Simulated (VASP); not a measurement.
# CdTe in VASP: notebook

The runs below take CdTe through single point, with PBE, r2SCAN.

Everything below comes from runs of VASP 6.6.1. Logs are shortened: lines on timing, memory, paths and dates and some standing lists are left out, and cuts for length are marked.

## Step 1: The cell of the first run

It takes space group Imm2 (No. 44, orthorhombic). The conventional cell has a = 4.526 Å, b = 4.751 Å, c = 6.560 Å, α = 90.00°, β = 90.00°, γ = 90.00°. Within 3.7 Å of Cd (site symmetry mm2) lie 4 Te at 2.83 to 2.85 Å. Within 3.7 Å of Te (site symmetry mm2) lie 4 Cd at 2.83 to 2.85 Å.

## Step 2: Single point, PBE (shear xy strain -4.8%)

The input, INCAR:

```
  PREC = Accurate
  ENCUT = 520
  EDIFF = 1E-7
  ISMEAR = -1
  SIGMA = 0.02
  LREAL = False
  LASPH = True
  NELM = 60
  ALGO = Normal
  ISIF = 2
  LWAVE = False
  LCHARG = True
  GGA = PE
  LELF = True
  LVHAR = True
  NBANDS = 16
```

The input, KPOINTS:

```
regular mesh
0
Gamma
  6 6 6
```

The input, POSCAR:

```
CdTe
1.0
   -0.0793736101      3.2799012452      3.2799012452
    3.2799012452     -0.0793736101      3.2799012452
    3.2005276351      3.2005276351      0.0000000000
Cd Te
1 1
Direct
   -0.0047654386     -0.0047654386      0.0047654386
    0.2547654386      0.2547654386      0.2452345614
```

Potentials or basis: VASP PAW PBE potentials, release 64 (Cd, Te).

Run with:

```sh
$ cat potpaw_PBE.64/Cd/POTCAR potpaw_PBE.64/Te/POTCAR > POTCAR
$ mpirun -np 1 vasp_std > vasp.out
```

OUTCAR:

```text
PREC = Accurate
   ENCUT = 520
   EDIFF = 1E-7
   ISMEAR = -1
   LREAL = False
   LASPH = True
   NELM = 60
   ISIF = 2
   GGA = PE

 ion  position               nearest neighbor table
   1  0.995  0.995  0.005-   2 2.83   2 2.83   2 2.85   2 2.85
   2  0.255  0.255  0.245-   1 2.83   1 2.83   1 2.85   1 2.85

  LATTYP: Found a body centered orthorhombic cell.
 ALAT       =     4.5262295883
 B/A-ratio  =     1.0496003279
 C/A-ratio  =     1.4492862906

  Lattice vectors:

 A1 = (   0.0793736101,  -3.2799012452,  -3.2799012452)
 A2 = (  -0.0793736101,   3.2799012452,  -3.2799012452)
 A3 = (   3.2799012452,  -0.0793736101,   3.2799012452)

Analysis of symmetry for initial positions (statically):
=====================================================================
 Subroutine PRICEL returns:
 Original cell was already a primitive cell.

 Routine SETGRP: Setting up the symmetry group for a
 body centered orthorhombic supercell.

 Subroutine GETGRP returns: Found  4 space group operations
 (whereof  4 operations were pure point group operations)
 out of a pool of  8 trial point group operations.

The static configuration has the point symmetry C_2v.

Analysis of symmetry for dynamics (positions and initial velocities):
=====================================================================
 Subroutine PRICEL returns:
 Original cell was already a primitive cell.

 Routine SETGRP: Setting up the symmetry group for a
 body centered orthorhombic supercell.

 Subroutine GETGRP returns: Found  4 space group operations
 (whereof  4 operations were pure point group operations)
 out of a pool of  8 trial point group operations.

The dynamic configuration has the point symmetry C_2v.

 Subroutine INISYM returns: Found  4 space group operations
 (whereof  4 operations are pure point group operations),
 and found     1 'primitive' translations

----------------------------------------------------------------------------------------

                                     Primitive cell

  volume of cell :      70.5274

  direct lattice vectors                    reciprocal lattice vectors
    -0.079373610  3.279901245  3.279901245    -0.148841646  0.148841646  0.152443614
     3.279901245 -0.079373610  3.279901245     0.148841646 -0.148841646  0.152443614
     3.200527635  3.200527635  0.000000000     0.156224241  0.156224241 -0.152443614

  length of vectors
     4.639159894  4.639159894  4.526229588     0.259897532  0.259897532  0.268423327

  position of ions in fractional coordinates (direct lattice)
     0.995234561  0.995234561  0.004765439
     0.254765439  0.254765439  0.245234561

  ion indices of the primitive-cell ions
   primitive index   ion index
                 1           1
                 2           2

----------------------------------------------------------------------------------------

 KPOINTS: regular mesh

Automatic generation of k-mesh.
 Grid dimensions read from file:
 generate k-points for:    6    6    6

 Generating k-lattice:

  Cartesian coordinates                     Fractional coordinates (reciprocal lattice)
    -0.024806941  0.024806941  0.025407269     0.166666667  0.000000000  0.000000000
     0.024806941 -0.024806941  0.025407269     0.000000000  0.166666667  0.000000000
     0.026037373  0.026037373 -0.025407269    -0.000000000 -0.000000000  0.166666667

  Length of vectors
     0.043316255  0.043316255  0.044737221

  Shift w.r.t. Gamma in fractional coordinates (k-lattice)
     0.000000000  0.000000000  0.000000000

 Subroutine IBZKPT returns following result:
 ===========================================

 Found     46 irreducible k-points:

 Following reciprocal coordinates:
            Coordinates               Weight
  0.000000  0.000000  0.000000      1.000000
  0.166667  0.000000  0.000000      4.000000
  0.333333  0.000000  0.000000      4.000000
  0.500000  0.000000  0.000000      2.000000
  0.166667  0.166667  0.000000      2.000000
  0.333333  0.166667  0.000000      4.000000
[... 16 lines left out ...]
 -0.166667  0.333333  0.166667      4.000000
  0.500000  0.500000  0.166667      4.000000
 [... further k-points ...]
   k-points           NKPTS =     46   k-points in BZ     NKDIM =     46   number of bands    NBANDS=     16
   number of dos      NEDOS =    301   number of ions     NIONS =      2
   total plane-waves  NPLWV =  46656
   dimension x,y,z NGX =    36 NGY =   36 NGZ =   36
   dimension x,y,z NGXF=    72 NGYF=   72 NGZF=   72
   ions per type =               1   1
   NGX,Y,Z   is equivalent  to a cutoff of  12.90, 12.90, 13.22 a.u.
   NGXF,Y,Z  is equivalent  to a cutoff of  25.80, 25.80, 26.45 a.u.
 SYSTEM =  unknown system
   PREC   = accura    normal or accurate (medium, high low for compatibility)
   ISTART =      0    job   : 0-new  1-cont  2-samecut
   ICHARG =      2    charge: 1-file 2-atom 10-const
   ISPIN  =      1    spin polarized calculation?
   LNONCOLLINEAR =      F non collinear calculations
   LSORBIT =      F    spin-orbit coupling
   LASPH  =      T    aspherical Exc in radial PAW
   ENCUT  =  520.0 eV  38.22 Ry    6.18 a.u.   8.63  8.63  8.42*2*pi/ulx,y,z
   NELM   =     60;   NELMIN=  2; NELMDL= -5     # of ELM steps
   EDIFF  = 0.1E-06   stopping-criterion for ELM
   LREAL  =      F    real-space projection
   EDIFFG = 0.1E-05   stopping-criterion for IOM
   NSW    =      0    number of steps for IOM
   IBRION =     -1    ionic relax: 0-MD 1-quasi-New 2-CG
   NFREE  =      0    steps in history (QN), initial steepest desc. (CG)
   ISIF   =      2    stress and relaxation
   ISYM   =      2    0-nonsym 1-usesym 2-fastsym
   POTIM  = 0.5000    time-step for ionic-motion
   TEBEG  =    0.0;   TEEND  =   0.0 temperature during run
   PSTRESS=    0.0 pullay stress
   NELECT =      18.0000    total number of electrons
   NUPDOWN=      -1.0000    fix difference up-down
   EMIN   =  10.00;   EMAX   =-10.00  energy-range for DOS
   EFERMI =   0.00;   METHOD = LEGACY
   ISMEAR =    -1;   SIGMA  =   0.02  broadening in eV -4-tet -1-fermi 0-gaus
   EFERMI_NEDOS =   21; number of points for ismear=-14 and -15
   IALGO  =     38    algorithm
   IMIX   =      4    mixing-type and parameters
     AMIX     =   0.40;   BMIX     =  1.00
     AMIX_MAG =   1.60;   BMIX_MAG =  1.00
  volume/ion in A,a.u.               =      35.26       237.97
  Fermi-wavevector in a.u.,A,eV,Ry     =   1.038436  1.962359 14.671831  1.078349
  Thomas-Fermi vector in A             =   2.172920
   LORBIT       =      0    0 simple, 1 ext, 2 COOP (PROOUT), +10 PAW based schemes
   GGA     = PE    functional components
   LHFCALC =     F    Hartree Fock is set to
   AEXX    =    0.0000 exact exchange contribution
   IVDW    =     0    specifies the selected vdW correction
   LEPSILON=     F    determine dielectric tensor
   LRPA    =     F    only Hartree local field effects (RPA)
 non-spin polarized calculation
  energy-cutoff  :      520.00
  volume of cell :       70.53
 maximum number of plane-waves:      1924
 NGX is ok and might be reduce to    36
   NGX = 17   NGY = 17   NGZ = 17

 number of electron      18.0000001 magnetization

 Free energy of the ion-electron system (eV)
  ---------------------------------------------------
  ext. energy  EPLUGINS =         0.00000000
  ---------------------------------------------------
  free energy    TOTEN  =        -4.78993332 eV

  energy without entropy =       -4.78993331  energy(sigma->0) =       -4.78993332

 E-fermi :   2.4207     XC(G=0):  -8.4278

 val. band max:        2.1573507146   @ k =   0.0000   0.0000   0.0000
 cond. band min:       2.6839867118   @ k =   0.0000   0.0000   0.0000
 fundamental gap:      0.5266359973
 Fermi energy:         2.4206630088

 k-point     1 :       0.0000    0.0000    0.0000
  band No.  band energies     occupation
      1      -8.9379      2.00000
      2      -6.1437      2.00000
      3      -6.1408      2.00000
      4      -6.1354      2.00000
      5      -5.9080      2.00000
      6      -5.9064      2.00000
[... 8 lines left out ...]
     15      11.3092      0.00000
     16      11.3451      0.00000

 k-point     2 :       0.1667    0.0000    0.0000
  band No.  band energies     occupation
      1      -8.8495      2.00000
      2      -6.1258      2.00000
      3      -6.1202      2.00000
      4      -6.0645      2.00000
      5      -5.9096      2.00000
      6      -5.9066      2.00000
[... 8 lines left out ...]
     15      10.5087      0.00000
     16      10.6522      0.00000

 k-point     3 :       0.3333    0.0000    0.0000
  band No.  band energies     occupation
      1      -8.6721      2.00000
      2      -6.0956      2.00000
      3      -6.0940      2.00000
      4      -5.9089      2.00000
      5      -5.9018      2.00000
      6      -5.8179      2.00000
[... 8 lines left out ...]
     15      10.7070      0.00000
     16      11.1117      0.00000

 k-point     4 :       0.5000    0.0000    0.0000
  band No.  band energies     occupation
      1      -8.5846      2.00000
      2      -6.0835      2.00000
      3      -6.0830      2.00000
      4      -5.9052      2.00000
      5      -5.8963      2.00000
      6      -5.6115      2.00000
[... 8 lines left out ...]
     15      11.8309      0.00000
     16      12.4883      0.00000
[... 324 lines left out ...]
 k-point    22 :      -0.3333    0.3333    0.1667
  band No.  band energies     occupation
      1      -8.4969      2.00000
      2      -6.0456      2.00000
      3      -6.0351      2.00000
      4      -5.9301      2.00000
      5      -5.9035      2.00000
      6      -5.4642      2.00000
[... 8 lines left out ...]
     15      12.4483      0.00000
     16      13.2248      0.00000

 k-point    23 :      -0.1667    0.3333    0.1667
  band No.  band energies     occupation
      1      -8.5560      2.00000
      2      -6.0553      2.00000
      3      -6.0452      2.00000
      4      -5.9410      2.00000
      5      -5.8979      2.00000
      6      -5.6343      2.00000
[... 8 lines left out ...]
     15      11.9610      0.00000
     16      12.9490      0.00000

 k-point    24 :       0.5000    0.5000    0.1667
  band No.  band energies     occupation
      1      -8.4899      2.00000
      2      -6.0380      2.00000
      3      -6.0093      2.00000
      4      -5.9619      2.00000
      5      -5.8877      2.00000
      6      -5.4890      2.00000
[... 8 lines left out ...]
     15      12.5488      0.00000
     16      13.2903      0.00000

 [... further k-points ...]

------------------------ aborting loop because EDIFF is reached ----------------------------------------

  FORCE on cell =-STRESS in cart. coord.  units (eV):
  Direction    XX          YY          ZZ          XY          YZ          ZX
  --------------------------------------------------------------------------------------
  -------------------------------------------------------------------------------------
  Total        0.4974601      0.4974601      0.4873465      0.4013799      0.0000000      0.0000000
  in kB       11.3008463     11.3008463     11.0710938      9.1181825      0.0000000      0.0000000
  external PRESSURE =      11.2242621 kB  Pullay stress =       0.0000000 kB

 VOLUME and BASIS-vectors are now :
 -----------------------------------------------------------------------------
  energy-cutoff  :      520.00
  volume of cell :       70.53
      direct lattice vectors                 reciprocal lattice vectors
    -0.079373610  3.279901245  3.279901245    -0.148841646  0.148841646  0.152443614
     3.279901245 -0.079373610  3.279901245     0.148841646 -0.148841646  0.152443614
     3.200527635  3.200527635  0.000000000     0.156224241  0.156224241 -0.152443614

 POSITION                                       TOTAL-FORCE (eV/Angst)
 -----------------------------------------------------------------------------------
      3.20053      3.20053      6.52854        -0.000000     -0.000000     -0.005464
      1.60026      1.60026      1.67121         0.000000      0.000000      0.005464
 -----------------------------------------------------------------------------------
    total drift:                               -0.000000     -0.000000      0.000144

  FREE ENERGIE OF THE ION-ELECTRON SYSTEM (eV)
  ---------------------------------------------------
  free  energy   TOTEN  =        -4.7899333207 eV

  energy  without entropy=       -4.7899333106  energy(sigma->0) =       -4.78993332
```

It took 62 s on 1 thread of Intel Xeon 8259CL, shared host; peak memory 0.23 GiB.

Results:

```yaml
Free_energy: -4.7899 eV
Pressure: 1.1 GPa
Largest_force: 0.005 eV/Å
Band_gap_on_the_k_mesh: 0.53 eV
```

Forces on the atoms (eV/Å):
```
Cd   0.000  0.000 -0.005
Te   0.000  0.000  0.005
```

Stress tensor (GPa, compression positive):
```
1.13 0.91 0.00
0.91 1.13 0.00
0.00 0.00 1.11
```

Levels at points of the mesh, in eV from the valence-band top:
```csv
k point,band 5,band 6,band 7,band 8,band 9,band 10,band 11,band 12,band 13,band 14
"(0.00, 0.00, 0.00)",-8.07,-8.06,-0.24,-0.15,0.00,0.53,4.30,4.53,4.72,7.31
"(0.50, 0.00, 0.00)",-8.05,-7.77,-4.40,-0.85,-0.70,1.81,5.15,5.21,6.92,8.34
"(0.50, 0.50, 0.00)",-8.04,-7.61,-4.26,-2.06,-1.66,2.23,2.88,8.53,8.77,8.89
"(0.00, 0.00, 0.50)",-8.05,-7.71,-4.30,-0.98,-0.85,1.49,4.97,4.99,6.88,8.47
"(0.50, 0.00, 0.50)",-8.04,-7.61,-4.25,-1.87,-1.86,2.54,2.55,8.25,8.75,9.07
```

Caveat: the cell differs from its parent crystal (shear xy strain -4.8%); spin-orbit coupling is left out, which moves the levels of the heavy elements.

## Step 3: Single point, r2SCAN (uniaxial z strain +0.6%)

The input, POSCAR:

```
CdTe
1.0
    0.0000000000      3.2799012452      3.2985966823
    3.2799012452      0.0000000000      3.2985966823
    3.2799012452      3.2799012452      0.0000000000
Cd Te
1 1
Direct
    0.0000000000      0.0000000000      0.0000000000
    0.2500000000      0.2500000000      0.2500000000
```

The input, INCAR.step1:

```
SYSTEM = CdTe
PREC = Accurate
ENCUT = 520
ISMEAR = 0
SIGMA = 0.01
LREAL = .False.
LASPH = .True.
NELM = 100
NBANDS = 16
GGA = PE
ALGO = Normal
EDIFF = 1E-4
LWAVE = .True.
LCHARG = .False.
```

The input, INCAR.step2:

```
SYSTEM = CdTe
PREC = Accurate
ENCUT = 520
EDIFF = 1E-6
ISMEAR = 0
SIGMA = 0.01
LREAL = .False.
LASPH = .True.
NELM = 100
ALGO = Normal
ISIF = 2
LWAVE = .False.
LCHARG = .False.
METAGGA = R2SCAN
LMIXTAU = .True.
NBANDS = 16
ISTART = 1
```

The input, KPOINTS:

```
regular mesh
0
Gamma
  6 6 6
  0 0 0
```

Potentials or basis: VASP PAW PBE potentials, release 64 (Cd, Te).

Run with:

```sh
$ cat potpaw_PBE.64/Cd/POTCAR potpaw_PBE.64/Te/POTCAR > POTCAR
$ cp INCAR.step1 INCAR
$ mpirun -np 1 vasp_std > vasp.out
$ cp INCAR.step2 INCAR
$ mpirun -np 1 vasp_std > vasp.out
```

It took 2.2 min on 1 thread of Intel Xeon 8259CL, shared host; peak memory 0.23 GiB.

It converged, with:

| Property | Result |
| --- | --- |
| Free energy | -46.6412 eV |
| Pressure | -0.1 GPa |
| Band gap on the k mesh | 1.13 eV |

Stress tensor (GPa, compression positive):
```
-0.11  0.00  0.00
 0.00 -0.11  0.00
 0.00  0.00 -0.21
```

Levels at points of the mesh, in eV from the valence-band top:
| k point | band 5 | band 6 | band 7 | band 8 | band 9 | band 10 | band 11 | band 12 | band 13 | band 14 |
| --- | --- | --- | --- | --- | --- | --- | --- | --- | --- | --- |
| (0.00, 0.00, 0.00) | -8.18 | -8.18 | -0.02 | 0.00 | 0.00 | 1.13 | 5.05 | 5.05 | 5.05 | 7.85 |
| (0.50, 0.00, 0.00) | -8.17 | -7.84 | -4.26 | -0.75 | -0.72 | 2.18 | 5.58 | 5.61 | 7.37 | 9.06 |
| (0.50, 0.50, 0.00) | -8.16 | -7.71 | -4.17 | -1.76 | -1.76 | 2.97 | 3.01 | 9.18 | 9.59 | 9.59 |
| (0.50, 0.00, 0.50) | -8.15 | -7.70 | -4.14 | -1.79 | -1.78 | 2.95 | 2.97 | 9.23 | 9.57 | 9.61 |

Caveat: the cell differs from its parent crystal (uniaxial z strain +0.6%); the PAW data sets were made with another functional, which shifts forces and pressure a little; spin-orbit coupling is left out, which moves the levels of the heavy elements.
